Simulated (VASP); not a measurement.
# HfRu3 (Pm-3m) in VASP: further runs

The runs below take HfRu3 through single point, with r2SCAN.

Program: VASP 6.6.1. These are calculated values, not measurements. Logs are shortened: lines on timing, memory, paths and dates and some standing lists are left out, and cuts for length are marked.

**1. The cell of the first run**

It takes space group Pm-3m (No. 221, cubic). Conventional cell: a = 3.924 Å, b = 3.924 Å, c = 3.924 Å, α = 90.00°, β = 90.00°, γ = 90.00°. Within 3.7 Å of Ru (site symmetry 4/mmm) lie 8 Ru at 2.77 Å and 4 Hf at 2.77 Å. Within 3.7 Å of Hf (site symmetry m-3m) lie 12 Ru at 2.77 Å.

**2. Single point, r2SCAN**

POSCAR

```
HfRu3
1.0
    3.9244041093      0.0000000000      0.0000000000
    0.0000000000      3.9244041093      0.0000000000
    0.0000000000      0.0000000000      3.9244041093
Ru Hf
3 1
Direct
    0.0000000000      0.5000000000      0.5000000000
    0.5000000000      0.0000000000      0.5000000000
    0.5000000000      0.5000000000      0.0000000000
    0.0000000000      0.0000000000      0.0000000000
```

INCAR.step1

```
SYSTEM = HfRu3
  ALGO = Normal
  EDIFF = 1E-5
  ENCUT = 550
  GGA = PE
  GGA_COMPAT = .False.
  ISMEAR = -1
  LASPH = .True.
  LCHARG = .False.
  LREAL = .False.
  LWAVE = .True.
  NBANDS = 34
  NELM = 120
  PREC = Accurate
  SIGMA = 0.1
```

INCAR.step2

```
SYSTEM = HfRu3
  ALGO = Normal
  EDIFF = 1E-6
  ENCUT = 550
  GGA_COMPAT = .False.
  ISIF = 2
  ISMEAR = -1
  ISTART = 1
  LASPH = .True.
  LCHARG = .False.
  LMIXTAU = .True.
  LREAL = .False.
  LWAVE = .False.
  METAGGA = R2SCAN
  NBANDS = 34
  NELM = 120
  PREC = Accurate
  SIGMA = 0.1
```

KPOINTS

```
k-points
0
Gamma
  9 9 9
  0 0 0
```

Potentials or basis: VASP PAW PBE potentials, release 64 (Ru_pv, Hf_pv).

The run is started by

```
$ cat potpaw_PBE.64/Ru_pv/POTCAR potpaw_PBE.64/Hf_pv/POTCAR > POTCAR
$ cp INCAR.step1 INCAR
$ mpirun -np 1 vasp_std > vasp.out
$ cp INCAR.step2 INCAR
$ mpirun -np 1 vasp_std > vasp.out
```

OUTCAR:

```text
SYSTEM = HfRu3
   EDIFF = 1E-6
   ENCUT = 550
   ISIF = 2
   ISMEAR = -1
   ISTART = 1
   LASPH = .True.
   LREAL = .False.
   METAGGA = R2SCAN
   NELM = 120
   PREC = Accurate

 ion  position               nearest neighbor table
   1  0.000  0.500  0.500-   2 2.77   3 2.77   4 2.77   3 2.77   4 2.77   2 2.77   4 2.77   4 2.77
                             2 2.77   3 2.77   3 2.77   2 2.77
   2  0.500  0.000  0.500-   1 2.77   3 2.77   4 2.77   3 2.77   4 2.77   1 2.77   3 2.77   3 2.77
                             1 2.77   4 2.77   4 2.77   1 2.77
   3  0.500  0.500  0.000-   1 2.77   2 2.77   4 2.77   1 2.77   2 2.77   2 2.77   4 2.77   2 2.77
                             1 2.77   4 2.77   1 2.77   4 2.77
   4  0.000  0.000  0.000-   1 2.77   2 2.77   3 2.77   1 2.77   2 2.77   1 2.77   3 2.77   1 2.77
                             2 2.77   3 2.77   2 2.77   3 2.77

  LATTYP: Found a simple cubic cell.
 ALAT       =     3.9244041093

  Lattice vectors:

 A1 = (   3.9244041093,   0.0000000000,   0.0000000000)
 A2 = (   0.0000000000,   3.9244041093,   0.0000000000)
 A3 = (   0.0000000000,   0.0000000000,   3.9244041093)

Analysis of symmetry for initial positions (statically):
=====================================================================
 Subroutine PRICEL returns:
 Original cell was already a primitive cell.

 Routine SETGRP: Setting up the symmetry group for a
 simple cubic supercell.

 Subroutine GETGRP returns: Found 48 space group operations
 (whereof 48 operations were pure point group operations)
 out of a pool of 48 trial point group operations.

The static configuration has the point symmetry O_h .

Analysis of symmetry for dynamics (positions and initial velocities):
=====================================================================
 Subroutine PRICEL returns:
 Original cell was already a primitive cell.

 Routine SETGRP: Setting up the symmetry group for a
 simple cubic supercell.

 Subroutine GETGRP returns: Found 48 space group operations
 (whereof 48 operations were pure point group operations)
 out of a pool of 48 trial point group operations.

The dynamic configuration has the point symmetry O_h .

 Subroutine INISYM returns: Found 48 space group operations
 (whereof 48 operations are pure point group operations),
 and found     1 'primitive' translations

----------------------------------------------------------------------------------------

                                     Primitive cell

  volume of cell :      60.4395

  direct lattice vectors                    reciprocal lattice vectors
     3.924404109  0.000000000  0.000000000     0.254815756  0.000000000  0.000000000
     0.000000000  3.924404109  0.000000000     0.000000000  0.254815756  0.000000000
     0.000000000  0.000000000  3.924404109     0.000000000  0.000000000  0.254815756

  length of vectors
     3.924404109  3.924404109  3.924404109     0.254815756  0.254815756  0.254815756

  position of ions in fractional coordinates (direct lattice)
     0.000000000  0.500000000  0.500000000
     0.500000000  0.000000000  0.500000000
     0.500000000  0.500000000  0.000000000
     0.000000000  0.000000000  0.000000000

  ion indices of the primitive-cell ions
   primitive index   ion index
                 1           1
                 2           2
                 3           3
                 4           4

----------------------------------------------------------------------------------------

 KPOINTS: k-points

Automatic generation of k-mesh.
 Grid dimensions read from file:
 generate k-points for:    9    9    9

 Generating k-lattice:

  Cartesian coordinates                     Fractional coordinates (reciprocal lattice)
     0.028312862  0.000000000  0.000000000     0.111111111  0.000000000  0.000000000
     0.000000000  0.028312862  0.000000000     0.000000000  0.111111111  0.000000000
     0.000000000  0.000000000  0.028312862     0.000000000  0.000000000  0.111111111

  Length of vectors
     0.028312862  0.028312862  0.028312862

  Shift w.r.t. Gamma in fractional coordinates (k-lattice)
     0.000000000  0.000000000  0.000000000

 Subroutine IBZKPT returns following result:
 ===========================================

 Found     35 irreducible k-points:

 Following reciprocal coordinates:
            Coordinates               Weight
  0.000000  0.000000  0.000000      1.000000
  0.111111  0.000000  0.000000      6.000000
  0.222222  0.000000  0.000000      6.000000
  0.333333  0.000000  0.000000      6.000000
  0.444444  0.000000  0.000000      6.000000
  0.111111  0.111111  0.000000     12.000000
[... 16 lines left out ...]
  0.333333  0.333333  0.111111     24.000000
  0.444444  0.333333  0.111111     48.000000
 [... further k-points ...]
   k-points           NKPTS =     35   k-points in BZ     NKDIM =     35   number of bands    NBANDS=     34
   number of dos      NEDOS =    301   number of ions     NIONS =      4
   total plane-waves  NPLWV =  27000
   dimension x,y,z NGX =    30 NGY =   30 NGZ =   30
   dimension x,y,z NGXF=    60 NGYF=   60 NGZF=   60
   ions per type =               3   1
   NGX,Y,Z   is equivalent  to a cutoff of  12.71, 12.71, 12.71 a.u.
   NGXF,Y,Z  is equivalent  to a cutoff of  25.42, 25.42, 25.42 a.u.
 SYSTEM =  HfRu3
   PREC   = accura    normal or accurate (medium, high low for compatibility)
   ISTART =      1    job   : 0-new  1-cont  2-samecut
   ICHARG =      0    charge: 1-file 2-atom 10-const
   ISPIN  =      1    spin polarized calculation?
   LNONCOLLINEAR =      F non collinear calculations
   LSORBIT =      F    spin-orbit coupling
   LASPH  =      T    aspherical Exc in radial PAW
   ENCUT  =  550.0 eV  40.42 Ry    6.36 a.u.   7.50  7.50  7.50*2*pi/ulx,y,z
   NELM   =    120;   NELMIN=  2; NELMDL=  0     # of ELM steps
   EDIFF  = 0.1E-05   stopping-criterion for ELM
   LREAL  =      F    real-space projection
   EDIFFG = 0.1E-04   stopping-criterion for IOM
   NSW    =      0    number of steps for IOM
   IBRION =     -1    ionic relax: 0-MD 1-quasi-New 2-CG
   NFREE  =      0    steps in history (QN), initial steepest desc. (CG)
   ISIF   =      2    stress and relaxation
   ISYM   =      2    0-nonsym 1-usesym 2-fastsym
   POTIM  = 0.5000    time-step for ionic-motion
   TEBEG  =    0.0;   TEEND  =   0.0 temperature during run
   PSTRESS=    0.0 pullay stress
   NELECT =      52.0000    total number of electrons
   NUPDOWN=      -1.0000    fix difference up-down
   EMIN   =  10.00;   EMAX   =-10.00  energy-range for DOS
   EFERMI =   0.00;   METHOD = LEGACY
   ISMEAR =    -1;   SIGMA  =   0.10  broadening in eV -4-tet -1-fermi 0-gaus
   EFERMI_NEDOS =   21; number of points for ismear=-14 and -15
   IALGO  =     38    algorithm
   IMIX   =      4    mixing-type and parameters
     AMIX     =   0.40;   BMIX     =  1.00
     AMIX_MAG =   1.60;   BMIX_MAG =  1.00
  volume/ion in A,a.u.               =      15.11       101.97
  Fermi-wavevector in a.u.,A,eV,Ry     =   1.557049  2.942396 32.985978  2.424401
  Thomas-Fermi vector in A             =   2.660756
   LORBIT       =      0    0 simple, 1 ext, 2 COOP (PROOUT), +10 PAW based schemes
   METAGGA = R2SCAN    functional components
   LHFCALC =     F    Hartree Fock is set to
   AEXX    =    0.0000 exact exchange contribution
   IVDW    =     0    specifies the selected vdW correction
   LEPSILON=     F    determine dielectric tensor
   LRPA    =     F    only Hartree local field effects (RPA)
 non-spin polarized calculation
  energy-cutoff  :      550.00
  volume of cell :       60.44
 maximum number of plane-waves:      1794
 NGX is ok and might be reduce to    30

 number of electron      51.9999969 magnetization

 Free energy of the ion-electron system (eV)
  ---------------------------------------------------
  ext. energy  EPLUGINS =         0.00000000
  ---------------------------------------------------
  free energy    TOTEN  =      -122.40187175 eV

  energy without entropy =     -122.25076230  energy(sigma->0) =     -122.32631703

 E-fermi :   9.8878     XC(G=0): -14.5426

 val. band max:        9.8841611928   @ k =   0.2222   0.1111   0.0000
 cond. band min:       9.8903112484   @ k =   0.2222   0.2222   0.1111
 fundamental gap:      0.0061500555
 Fermi energy:         9.8877948945

 k-point     1 :       0.0000    0.0000    0.0000
  band No.  band energies     occupation
      1     -34.0293      2.00000
      2     -34.0293      2.00000
      3     -34.0293      2.00000
      4     -33.6418      2.00000
      5     -33.6418      2.00000
      6     -33.6418      2.00000
[... 26 lines left out ...]
     33      15.1309      0.00000
     34      16.7934      0.00000

 k-point     2 :       0.1111    0.0000    0.0000
  band No.  band energies     occupation
      1     -34.0195      2.00000
      2     -34.0195      2.00000
      3     -34.0133      2.00000
      4     -33.6450      2.00000
      5     -33.6450      2.00000
      6     -33.6431      2.00000
[... 26 lines left out ...]
     33      15.1853      0.00000
     34      16.7580      0.00000

 k-point     3 :       0.2222    0.0000    0.0000
  band No.  band energies     occupation
      1     -33.9925      2.00000
      2     -33.9925      2.00000
      3     -33.9670      2.00000
      4     -33.6557      2.00000
      5     -33.6557      2.00000
      6     -33.6463      2.00000
[... 26 lines left out ...]
     33      14.8451      0.00000
     34      16.6776      0.00000
[... 704 lines left out ...]
 k-point    23 :       0.3333    0.3333    0.1111
  band No.  band energies     occupation
      1     -34.0374      2.00000
      2     -33.8806      2.00000
      3     -33.8134      2.00000
      4     -33.8004      2.00000
      5     -33.7103      2.00000
      6     -33.6573      2.00000
[... 26 lines left out ...]
     33      14.1796      0.00000
     34      15.3661      0.00000

 k-point    24 :       0.4444    0.3333    0.1111
  band No.  band energies     occupation
      1     -34.0342      2.00000
      2     -33.9074      2.00000
      3     -33.7998      2.00000
      4     -33.7883      2.00000
      5     -33.7362      2.00000
      6     -33.6256      2.00000
[... 26 lines left out ...]
     33      14.0398      0.00000
     34      14.7507      0.00000

 [... further k-points ...]
[... 5 lines left out ...]
  --------------------------------------------------------------------------------------
  -------------------------------------------------------------------------------------
  Total       -0.0936989     -0.0936989     -0.0936989     -0.0000000     -0.0000000      0.0000000
  in kB       -2.4838412     -2.4838412     -2.4838412     -0.0000000     -0.0000000      0.0000000
  external PRESSURE =      -2.4838412 kB  Pullay stress =       0.0000000 kB

 VOLUME and BASIS-vectors are now :
 -----------------------------------------------------------------------------
  energy-cutoff  :      550.00
  volume of cell :       60.44
      direct lattice vectors                 reciprocal lattice vectors
     3.924404109  0.000000000  0.000000000     0.254815756  0.000000000  0.000000000
     0.000000000  3.924404109  0.000000000     0.000000000  0.254815756  0.000000000
     0.000000000  0.000000000  3.924404109     0.000000000  0.000000000  0.254815756

 POSITION                                       TOTAL-FORCE (eV/Angst)
 -----------------------------------------------------------------------------------
      0.00000      1.96220      1.96220         0.000000      0.000000      0.000000
      1.96220      0.00000      1.96220         0.000000      0.000000      0.000000
      1.96220      1.96220      0.00000         0.000000      0.000000      0.000000
      0.00000      0.00000      0.00000         0.000000      0.000000      0.000000
 -----------------------------------------------------------------------------------
    total drift:                                0.000000      0.000000     -0.000000

  FREE ENERGIE OF THE ION-ELECTRON SYSTEM (eV)
  ---------------------------------------------------
  free  energy   TOTEN  =      -122.4018717522 eV

  energy  without entropy=     -122.2507623010  energy(sigma->0) =     -122.32631703
```

It took 7 min on 1 thread of Intel Xeon 8481C, shared host; peak memory 0.21 GiB.

What came out:

| Property | Result |
| --- | --- |
| Free energy | -122.4019 eV |
| Pressure | -0.2 GPa |
| Band gap on the k mesh | zero (bands 26 and 27 overlap by 2.87 eV) |

Caveat: the PAW data sets were made with another functional, which shifts forces and pressure a little; spin-orbit coupling is left out, which moves the levels of the heavy elements.

**3. Single point, r2SCAN**

This run uses another cell than the first one, of 15.81 Å³/atom.

POSCAR

```
HfRu3
1.0
    3.9837110000      0.0000000000      0.0000000000
    0.0000000000      3.9837110000      0.0000000000
    0.0000000000      0.0000000000      3.9837110000
Ru Hf
3 1
Direct
    0.0000000000      0.5000000000      0.5000000000
    0.5000000000      0.0000000000      0.5000000000
    0.5000000000      0.5000000000      0.0000000000
    0.0000000000      0.0000000000      0.0000000000
```

INCAR.step1

```
SYSTEM = HfRu3
ALGO = Normal
EDIFF = 1E-5
ENCUT = 550
GGA = PE
GGA_COMPAT = .FALSE.
ISMEAR = -1
LASPH = .TRUE.
LCHARG = .FALSE.
LREAL = .FALSE.
LWAVE = .TRUE.
NBANDS = 34
NELM = 120
PREC = Accurate
SIGMA = 0.1
```

INCAR.step2

```
SYSTEM = HfRu3
ALGO = Normal
EDIFF = 1E-6
ENCUT = 550
GGA_COMPAT = .FALSE.
ISIF = 2
ISMEAR = -1
ISTART = 1
LASPH = .TRUE.
LCHARG = .FALSE.
LMIXTAU = .TRUE.
LREAL = .FALSE.
LWAVE = .FALSE.
METAGGA = R2SCAN
NBANDS = 34
NELM = 120
PREC = Accurate
SIGMA = 0.1
```

KPOINTS

```
k-points
0
G
  9 9 9
  0 0 0
```

Potentials or basis: VASP PAW PBE potentials, release 64 (Ru_pv, Hf_pv).

The run is started by

```
$ cat potpaw_PBE.64/Ru_pv/POTCAR potpaw_PBE.64/Hf_pv/POTCAR > POTCAR
$ cp INCAR.step1 INCAR
$ mpirun -np 1 vasp_std > vasp.out
$ cp INCAR.step2 INCAR
$ mpirun -np 1 vasp_std > vasp.out
```

It took 6.4 min on 1 thread of Intel Xeon 8481C, shared host; peak memory 0.21 GiB.

It converged, with:

| Property | Result |
| --- | --- |
| Free energy | -122.3074 eV |
| Pressure | -10.4 GPa |
| Band gap on the k mesh | zero (bands 26 and 27 overlap by 2.67 eV) |

Levels at points of the mesh, in eV from the Fermi level:
```
           k point  band 24  band 25  band 26  band 27  band 28  band 29
(0.00, 0.00, 0.00)     0.57     1.77     2.20     2.20     2.20     3.84
```

Caveat: the cell stands under tension; the PAW data sets were made with another functional, which shifts forces and pressure a little; spin-orbit coupling is left out, which moves the levels of the heavy elements.
